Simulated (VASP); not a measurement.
## P: relaxation of cell and atoms with PBE

Crystal: P.

```
P
1.0
    -2.24953    2.43195    2.83058
     2.24953   -2.43195    2.83058
     2.24953    2.43195   -2.83058
P
3
Direct
  0.00000 0.50000 0.50000
  0.50000 0.00000 0.50000
  0.50000 0.50000 0.00000
```

The cell was generated, and may not be a known phase.

| Property | Result |
| --- | --- |
| Program | VASP 6.6.1 |
| Task | relaxation of cell and atoms |
| Functional | PBE |
| Potentials or basis | VASP PAW PBE potentials, release 64 (P) |
| Cutoff | 500 eV |
| k mesh | 6 × 6 × 6 |
| Occupations | gaussian, width 0.1 eV |
| Spin | no spin polarisation |
| Dipole correction | no |
| Further INCAR settings | ALGO = Normal; EDIFF = 1e-07; IBRION = 2; EDIFFG = -0.04; NSW = 90; ISIF = 3 |

```yaml
Relaxed_volume: 17.00 Å³/atom
Relaxed_cell: a = 4.047 Å, b = 4.047 Å, c = 4.047 Å, α = 109.48°, β = 109.48°, γ = 109.46°
Space_group_after_relaxing_to_0.1_Å: Im-3m (No. 229)
Energy_gained_by_relaxing: 183.2 meV/atom
Ionic_steps: 11
Pressure_after_relaxing: 0.0 GPa
Band_gap_on_the_k_mesh: zero (an odd number of electrons rules out a gap without spin polarisation)
```

The path:
| step | energy change (eV) | largest force (eV/Å) | pressure (GPa) | volume (Å³) |
| --- | --- | --- | --- | --- |
| 1 | 0.0000 | 0.0000 | -6.42 | 61.94 |
| 2 | -0.3548 | 0.0000 | -1.37 | 54.71 |
| 3 | -0.3628 | 0.0000 | -0.10 | 53.71 |
| 4 | -0.4590 | 0.0000 | -0.09 | 52.09 |
| 5 | -0.5316 | 0.0000 | 1.42 | 50.25 |
| 6 | -0.0881 | 0.0000 | 13.38 | 46.24 |
| 7 | -0.5380 | 0.0000 | 1.92 | 49.93 |
| 8 | -0.5389 | 0.0000 | 2.39 | 49.67 |
| 9 | -0.5447 | 0.0000 | -1.30 | 51.80 |
| 10 | -0.5494 | 0.0000 | 0.13 | 50.92 |
| 11 | -0.5496 | 0.0000 | -0.01 | 51.01 |

Final structure:
```cif
data_structure
_symmetry_space_group_name_H-M 'P 1'
_symmetry_Int_Tables_number 1
_cell_length_a 4.0465
_cell_length_b 4.0465
_cell_length_c 4.0465
_cell_angle_alpha 109.478
_cell_angle_beta 109.478
_cell_angle_gamma 109.457
_cell_volume 51.01
loop_
_atom_site_label
_atom_site_type_symbol
_atom_site_fract_x
_atom_site_fract_y
_atom_site_fract_z
_atom_site_occupancy
P1 P 0.00000 0.50000 0.50000 1
P2 P 0.50000 0.00000 0.50000 1
P3 P 0.50000 0.50000 0.00000 1
```

Levels at points of the mesh, in eV from the Fermi level:
```csv
k point,band 6,band 7,band 8,band 9,band 10,band 11
"(0.00, 0.00, 0.00)",-5.27,-0.58,-0.58,-0.58,2.69,2.69
"(0.50, 0.00, 0.00)",-2.29,-1.57,0.16,1.19,2.54,2.71
"(0.00, 0.50, 0.00)",-2.29,-1.57,0.16,1.19,2.54,2.71
"(0.50, 0.50, 0.00)",-2.29,-1.56,0.16,1.19,2.54,2.71
"(0.50, 0.50, 0.50)",-5.45,1.31,1.31,1.32,6.71,6.72
```

Run time: 2.2 min on 1 thread of Intel(R) Xeon(R) Processor (Emerald Rapids) (shared host), peak memory 0.18 GiB.

Caveat: the volume moved by over 15 % at a fixed basis, so the end points are rough; an odd number of electrons without spin polarisation forces a metal; a magnetic or distorted state may lie lower.
